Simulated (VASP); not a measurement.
# MgSe in VASP: single point with PBE

Aim: the single point of MgSe with PBE.

Program: VASP 6.6.1. These are calculated values, not measurements. Logs are shortened: lines on timing, memory, paths and dates and some standing lists are left out, and cuts for length are marked.

**1. The cell of the first run**

The cell holds a slab with vacuum, 22 atoms: a = 3.895 Å, b = 5.508 Å, c = 33.475 Å, α = 90.00°, β = 90.00°, γ = 90.00°.

**2. Single point, PBE**

INCAR

```
PREC = Accurate ; ENCUT = 520
EDIFF = 1E-6 ; ISMEAR = 0
SIGMA = 0.03 ; LREAL = F
LASPH = T ; NELM = 120
ALGO = Normal ; ISIF = 2
LWAVE = F ; LCHARG = F
LDIPOL = T ; IDIPOL = 3
DIPOL = 0.5 0.5 0.500 ; GGA = PE
NBANDS = 61 ; GGA_COMPAT = F
NELMDL = -8
```

KPOINTS

```
regular mesh
0
Gamma
  5 4 1
```

POSCAR

```
MgSe
1.0
    3.8949184040      0.0000000000      0.0000000000
    0.0000000000      5.5082463704      0.0000000000
    0.0000000000      0.0000000000     33.4746324473
Mg Se
11 11
Direct
    0.0000000000      0.0000000000      0.2179064438
    0.5000000000      0.5000000000      0.2600589317
    0.0000000000      0.0000000000      0.3286628713
    0.5000000000      0.5000000000      0.3818231901
    0.0000000000      0.0000000000      0.4425610420
    0.5000000000      0.5000000000      0.4999995920
    1.0000000000      1.0000000000      0.5574381648
    0.5000000000      0.5000000000      0.6181760173
    0.0000000000      0.0000000000      0.6713363328
    0.5000000000      0.5000000000      0.7399402392
    0.0000000000      0.0000000000      0.7820927155
    0.0000000000      0.5000000000      0.2061147080
    0.5000000000      0.0000000000      0.2682932482
    0.0000000000      0.5000000000      0.3245488180
    0.5000000000      0.0000000000      0.3842382458
    0.0000000000      0.5000000000      0.4415639194
    0.5000000000      1.0000000000      0.4999995764
    1.0000000000      0.5000000000      0.5584352553
    0.5000000000      0.0000000000      0.6157609905
    0.0000000000      0.5000000000      0.6754503551
    0.5000000000      0.0000000000      0.7317059112
    0.0000000000      0.5000000000      0.7938843740
```

Potentials or basis: VASP PAW PBE potentials, release 64 (Mg, Se).

Launch:

```console
cat potpaw_PBE.64/Mg/POTCAR potpaw_PBE.64/Se/POTCAR > POTCAR
mpirun -np 1 vasp_std > vasp.out
```

OUTCAR:

```text
PREC = Accurate
   ENCUT = 520
   EDIFF = 1E-6
   ISMEAR = 0
   LREAL = F
   LASPH = T
   NELM = 120
   ISIF = 2
   GGA = PE
   NELMDL = -8

 ion  position               nearest neighbor table
   1  0.000  0.000  0.218-  13 2.58  13 2.58  12 2.78  12 2.78   2 3.66   2 3.66   2 3.66   2 3.66

   2  0.500  0.500  0.260-  12 2.66  12 2.66  13 2.77  13 2.77  14 2.91  14 2.91   1 3.66   1 3.66
                             1 3.66   1 3.66
   3  0.000  0.000  0.329-  15 2.69  15 2.69  14 2.76  14 2.76  13 2.81  13 2.81
   4  0.500  0.500  0.382-  14 2.73  14 2.73  15 2.76  15 2.76  16 2.79  16 2.79
   5  0.000  0.000  0.443-  17 2.74  17 2.74  16 2.75  16 2.75  15 2.76  15 2.76
   6  0.500  0.500  0.500-  17 2.75  17 2.75  18 2.76  18 2.76  16 2.76  16 2.76
   7  0.000  0.000  0.557-  17 2.74  17 2.74  18 2.75  18 2.75  19 2.76  19 2.76
   8  0.500  0.500  0.618-  20 2.73  20 2.73  19 2.76  19 2.76  18 2.79  18 2.79
   9  0.000  0.000  0.671-  19 2.69  19 2.69  20 2.76  20 2.76  21 2.81  21 2.81
  10  0.500  0.500  0.740-  22 2.66  22 2.66  21 2.77  21 2.77  20 2.91  20 2.91  11 3.66  11 3.66
                            11 3.66  11 3.66
  11  0.000  0.000  0.782-  21 2.58  21 2.58  22 2.78  22 2.78  10 3.66  10 3.66  10 3.66  10 3.66

  12  0.000  0.500  0.206-   2 2.66   2 2.66   1 2.78   1 2.78
  13  0.500  0.000  0.268-   1 2.58   1 2.58   2 2.77   2 2.77   3 2.81   3 2.81
  14  0.000  0.500  0.325-   4 2.73   4 2.73   3 2.76   3 2.76   2 2.91   2 2.91
  15  0.500  0.000  0.384-   3 2.69   3 2.69   4 2.76   4 2.76   5 2.76   5 2.76
  16  0.000  0.500  0.442-   5 2.75   5 2.75   6 2.76   6 2.76   4 2.79   4 2.79
  17  0.500  0.000  0.500-   5 2.74   5 2.74   7 2.74   7 2.74   6 2.75   6 2.75
  18  0.000  0.500  0.558-   7 2.75   7 2.75   6 2.76   6 2.76   8 2.79   8 2.79
  19  0.500  0.000  0.616-   9 2.69   9 2.69   8 2.76   8 2.76   7 2.76   7 2.76
  20  0.000  0.500  0.675-   8 2.73   8 2.73   9 2.76   9 2.76  10 2.91  10 2.91
  21  0.500  0.000  0.732-  11 2.58  11 2.58  10 2.77  10 2.77   9 2.81   9 2.81
  22  0.000  0.500  0.794-  10 2.66  10 2.66  11 2.78  11 2.78

  LATTYP: Found a simple orthorhombic cell.
 ALAT       =     3.8949184040
 B/A-ratio  =     1.4142135467
 C/A-ratio  =     8.5944374118

  Lattice vectors:

 A1 = (   3.8949184040,   0.0000000000,   0.0000000000)
 A2 = (   0.0000000000,   5.5082463704,   0.0000000000)
 A3 = (   0.0000000000,   0.0000000000,  33.4746324473)

Analysis of symmetry for initial positions (statically):
=====================================================================
 Subroutine PRICEL returns:
 Original cell was already a primitive cell.

 Routine SETGRP: Setting up the symmetry group for a
 simple orthorhombic supercell.

 Subroutine GETGRP returns: Found  8 space group operations
 (whereof  8 operations were pure point group operations)
 out of a pool of  8 trial point group operations.

The static configuration has the point symmetry D_2h.

Analysis of symmetry for dynamics (positions and initial velocities):
=====================================================================
 Subroutine PRICEL returns:
 Original cell was already a primitive cell.

 Routine SETGRP: Setting up the symmetry group for a
 simple orthorhombic supercell.

 Subroutine GETGRP returns: Found  8 space group operations
 (whereof  8 operations were pure point group operations)
 out of a pool of  8 trial point group operations.

The dynamic configuration has the point symmetry D_2h.

 Subroutine INISYM returns: Found  8 space group operations
 (whereof  8 operations are pure point group operations),
 and found     1 'primitive' translations

----------------------------------------------------------------------------------------

                                     Primitive cell

  volume of cell :     718.1705

  direct lattice vectors                    reciprocal lattice vectors
     3.894918404  0.000000000  0.000000000     0.256744788  0.000000000  0.000000000
     0.000000000  5.508246370  0.000000000     0.000000000  0.181545983  0.000000000
     0.000000000  0.000000000 33.474632447     0.000000000  0.000000000  0.029873368

  length of vectors
     3.894918404  5.508246370 33.474632447     0.256744788  0.181545983  0.029873368

  position of ions in fractional coordinates (direct lattice)
     0.000000000  0.000000000  0.217906444
     0.500000000  0.500000000  0.260058932
     0.000000000  0.000000000  0.328662871
     0.500000000  0.500000000  0.381823190
     0.000000000  0.000000000  0.442561042
[... 56 lines left out ...]
     0.000000000  0.000000000  0.029873368     0.000000000  0.000000000  1.000000000

  Length of vectors
     0.051348958  0.045386496  0.029873368

  Shift w.r.t. Gamma in fractional coordinates (k-lattice)
     0.000000000  0.000000000  0.000000000

 Subroutine IBZKPT returns following result:
 ===========================================

 Found      9 irreducible k-points:

 Following reciprocal coordinates:
            Coordinates               Weight
  0.000000  0.000000  0.000000      1.000000
  0.200000  0.000000  0.000000      2.000000
  0.400000  0.000000  0.000000      2.000000
  0.000000  0.250000  0.000000      2.000000
  0.200000  0.250000  0.000000      4.000000
  0.400000  0.250000  0.000000      4.000000
  0.000000  0.500000  0.000000      1.000000
  0.200000  0.500000  0.000000      2.000000
  0.400000  0.500000  0.000000      2.000000
   k-points           NKPTS =      9   k-points in BZ     NKDIM =      9   number of bands    NBANDS=     61
   number of dos      NEDOS =    301   number of ions     NIONS =     22
   total plane-waves  NPLWV = 315000
   dimension x,y,z NGX =    30 NGY =   42 NGZ =  250
   dimension x,y,z NGXF=    60 NGYF=   84 NGZF=  500
   ions per type =              11  11
   NGX,Y,Z   is equivalent  to a cutoff of  12.80, 12.68, 12.42 a.u.
   NGXF,Y,Z  is equivalent  to a cutoff of  25.61, 25.35, 24.83 a.u.
 SYSTEM =  unknown system
   PREC   = accura    normal or accurate (medium, high low for compatibility)
   ISTART =      0    job   : 0-new  1-cont  2-samecut
   ICHARG =      2    charge: 1-file 2-atom 10-const
   ISPIN  =      1    spin polarized calculation?
   LNONCOLLINEAR =      F non collinear calculations
   LSORBIT =      F    spin-orbit coupling
   LASPH  =      T    aspherical Exc in radial PAW
   ENCUT  =  520.0 eV  38.22 Ry    6.18 a.u.   7.24 10.24 62.24*2*pi/ulx,y,z
   NELM   =    120;   NELMIN=  2; NELMDL= -8     # of ELM steps
   EDIFF  = 0.1E-05   stopping-criterion for ELM
   LREAL  =      F    real-space projection
   EDIFFG = 0.1E-04   stopping-criterion for IOM
   NSW    =      0    number of steps for IOM
   IBRION =     -1    ionic relax: 0-MD 1-quasi-New 2-CG
   NFREE  =      0    steps in history (QN), initial steepest desc. (CG)
   ISIF   =      2    stress and relaxation
   ISYM   =      2    0-nonsym 1-usesym 2-fastsym
   POTIM  = 0.5000    time-step for ionic-motion
   TEBEG  =    0.0;   TEEND  =   0.0 temperature during run
   PSTRESS=    0.0 pullay stress
   NELECT =      88.0000    total number of electrons
   NUPDOWN=      -1.0000    fix difference up-down
   EMIN   =  10.00;   EMAX   =-10.00  energy-range for DOS
   EFERMI =   0.00;   METHOD = LEGACY
   ISMEAR =     0;   SIGMA  =   0.03  broadening in eV -4-tet -1-fermi 0-gaus
   EFERMI_NEDOS =   21; number of points for ismear=-14 and -15
   IALGO  =     38    algorithm
   IMIX   =      4    mixing-type and parameters
     AMIX     =   0.40;   BMIX     =  1.00
     AMIX_MAG =   1.60;   BMIX_MAG =  1.00
  volume/ion in A,a.u.               =      32.64       220.29
  Fermi-wavevector in a.u.,A,eV,Ry     =   0.813130  1.536593  8.995901  0.661180
  Thomas-Fermi vector in A             =   1.922799
   LORBIT       =      0    0 simple, 1 ext, 2 COOP (PROOUT), +10 PAW based schemes
   GGA     = PE    functional components
   LHFCALC =     F    Hartree Fock is set to
   AEXX    =    0.0000 exact exchange contribution
   IVDW    =     0    specifies the selected vdW correction
   LEPSILON=     F    determine dielectric tensor
   LRPA    =     F    only Hartree local field effects (RPA)
 non-spin polarized calculation
 Gauss-broadening in eV      SIGMA  =   0.03
  energy-cutoff  :      520.00
  volume of cell :      718.17
 maximum number of plane-waves:     19375
 NGX is ok and might be reduce to    30
   NGX = 15   NGY = 21   NGZ =125

 number of electron      87.9999998 magnetization

 dipolmoment           0.000000      0.000000      0.001389 electrons x Angstroem

 Free energy of the ion-electron system (eV)
  ---------------------------------------------------
  ext. energy  EPLUGINS =         0.00000000
  ---------------------------------------------------
  free energy    TOTEN  =       -80.48804541 eV

  energy without entropy =      -80.48804541  energy(sigma->0) =      -80.48804541

 E-fermi :   0.5106     XC(G=0):  -6.4428

 val. band max:        0.3795313014   @ k =   0.0000   0.0000   0.0000
 cond. band min:       1.4992238551   @ k =   0.0000   0.0000   0.0000
 fundamental gap:      1.1196925537
 Fermi energy:         0.5105869787

 k-point     1 :       0.0000    0.0000    0.0000
  band No.  band energies     occupation
      1     -12.7485      2.00000
      2     -12.6854      2.00000
      3     -12.5276      2.00000
      4     -12.2989      2.00000
      5     -11.9948      2.00000
      6     -11.5731      2.00000
[... 520 lines left out ...]
     55       4.6677      0.00000
     56       4.7072      0.00000
 [bands above 56 left out]

------------------------ aborting loop because EDIFF is reached ----------------------------------------

 vacuum level on the upper side and lower side of the slab       (xc-potential included)        -0.141        -0.153

  FORCE on cell =-STRESS in cart. coord.  units (eV):
  Direction    XX          YY          ZZ          XY          YZ          ZX
  --------------------------------------------------------------------------------------
  -------------------------------------------------------------------------------------
  Total        3.8507364     -8.0457394     -0.3485632     -0.0000000      0.0000000      0.0000000
  in kB        8.5906660    -17.9493616     -0.7776148     -0.0000000      0.0000000      0.0000000
  external PRESSURE =      -3.3787701 kB  Pullay stress =       0.0000000 kB

 VOLUME and BASIS-vectors are now :
 -----------------------------------------------------------------------------
  energy-cutoff  :      520.00
  volume of cell :      718.17
      direct lattice vectors                 reciprocal lattice vectors
     3.894918404  0.000000000  0.000000000     0.256744788  0.000000000  0.000000000
     0.000000000  5.508246370  0.000000000     0.000000000  0.181545983  0.000000000
     0.000000000  0.000000000 33.474632447     0.000000000  0.000000000  0.029873368

 POSITION                                       TOTAL-FORCE (eV/Angst)
 -----------------------------------------------------------------------------------
      0.00000      0.00000      7.29434         0.000000      0.000000      0.008056
      1.94746      2.75412      8.70538         0.000000      0.000000      0.000227
      0.00000      0.00000     11.00187         0.000000     -0.000000     -0.003895
      1.94746      2.75412     12.78139         0.000000      0.000000     -0.000608
      0.00000      0.00000     14.81457         0.000000     -0.000000      0.000817
      1.94746      2.75412     16.73730         0.000000      0.000000     -0.000000
[... 14 lines left out ...]
      1.94746      0.00000     24.49359         0.000000     -0.000000     -0.005420
      0.00000      2.75412     26.57499         0.000000      0.000000     -0.007931
 -----------------------------------------------------------------------------------
    total drift:                                0.000000     -0.000000      0.106055

  FREE ENERGIE OF THE ION-ELECTRON SYSTEM (eV)
  ---------------------------------------------------
  free  energy   TOTEN  =       -80.4880454053 eV

  energy  without entropy=      -80.4880454053  energy(sigma->0) =      -80.48804541

 vacuum level on the upper side and lower side of the slab         5.211         5.199
```

Run time: 21 min. Hardware: 1 thread of Oxide Virtual Turin-like, shared host; peak memory 0.75 GiB.

What came out:

```yaml
Free_energy: -80.4880 eV
Largest_force: 0.008 eV/Å
Band_gap_on_the_k_mesh: 1.12 eV
```

Forces in eV/Å, atoms in the order of the input:
```
Mg   0.000  0.000  0.008
Mg   0.000  0.000  0.000
Mg   0.000  0.000 -0.004
Mg   0.000  0.000 -0.001
Mg   0.000  0.000  0.001
Mg   0.000  0.000  0.000
Mg   0.000  0.000 -0.001
Mg   0.000  0.000  0.001
Mg   0.000  0.000  0.004
Mg   0.000  0.000  0.000
Mg   0.000  0.000 -0.008
Se   0.000  0.000  0.008
Se   0.000  0.000  0.005
Se   0.000  0.000 -0.002
Se   0.000  0.000  0.003
Se   0.000  0.000  0.001
Se   0.000  0.000  0.000
Se   0.000  0.000 -0.001
Se   0.000  0.000 -0.003
Se   0.000  0.000  0.002
Se   0.000  0.000 -0.005
Se   0.000  0.000 -0.008
```
